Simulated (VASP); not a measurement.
Crystal: In2SiS.

```
CELL_PARAMETERS angstrom
3.19813 0.00000 0.00000
0.00000 3.81540 0.00000
0.00000 0.00000 6.22491
ATOMIC_POSITIONS crystal
In 0.50000 0.00000 0.24700
In 0.50000 0.00000 0.75300
Si 0.00000 0.00000 0.00000
S 0.00000 0.50000 0.50000
```

The cell was generated, and may not be a known phase.

| Quantity | Value |
| --- | --- |
| Program | VASP 6.6.1 |
| Task | relaxation of cell and atoms |
| Functional | PBE |
| Potentials or basis | VASP PAW PBE potentials, release 64 (In_d, Si, S) |
| Cutoff | 500 eV |
| k mesh | 4 × 4 × 3 |
| Occupations | gaussian, width 0.15 eV |
| Spin | no spin polarisation |

At the start: pressure 37.0 GPa; volume 18.99 Å³/atom.

How do energy, volume and symmetry change on relaxing?

Over 10 steps the energy falls by 1083.4 meV/atom and the volume is 23.47 Å³/atom (+23.6 %); space group Pmmm (No. 47, to 0.1 Å) before and after.

The path:
```
step  energy change (eV)  largest force (eV/Å)  pressure (GPa)  volume (Å³)
   1              0.0000                7.1823           37.05        75.96
   2             -2.8524                0.0758           -7.02       131.82
   3             -4.1654                0.4550           -2.68       101.97
   4             -4.1709                0.5121           -2.34       101.18
   5             -4.1731                0.5982           -1.84       100.05
   6             -4.2893                0.2678           -0.98        96.74
   7             -4.3308                0.0268            0.04        93.84
   8             -4.3315                0.0728            0.24        93.38
   9             -4.3314                0.0595            0.18        93.52
  10             -4.3337                0.0509           -0.14        93.87
```

Final structure:
```
In Si S
1.0
     3.57276    0.00000    0.00000
     0.00000    3.60667    0.00000
     0.00000    0.00000    7.28463
In Si S
2 1 1
Direct
  0.50000 0.00000 0.28684
  0.50000 0.00000 0.71316
  0.00000 0.00000 0.00000
  0.00000 0.50000 0.50000
```

Caveat: the k points lie up to 0.44 Å⁻¹ apart in the final cell, too coarse for converged energies and pressures of a metal; the volume moved by over 15 % at a fixed basis, so the end points are rough; the relaxation stopped at a loose force limit of 0.08 eV/Å, so its end isn't a converged minimum.

Cost: the PBE cell relaxation behind this (4 atoms in its input) took 4.5 min (wall time) on one MPI rank of Intel Xeon (Emerald Rapids). Command: `mpirun -np 1 vasp_std > vasp.out`. The host was shared, so the time is rough.
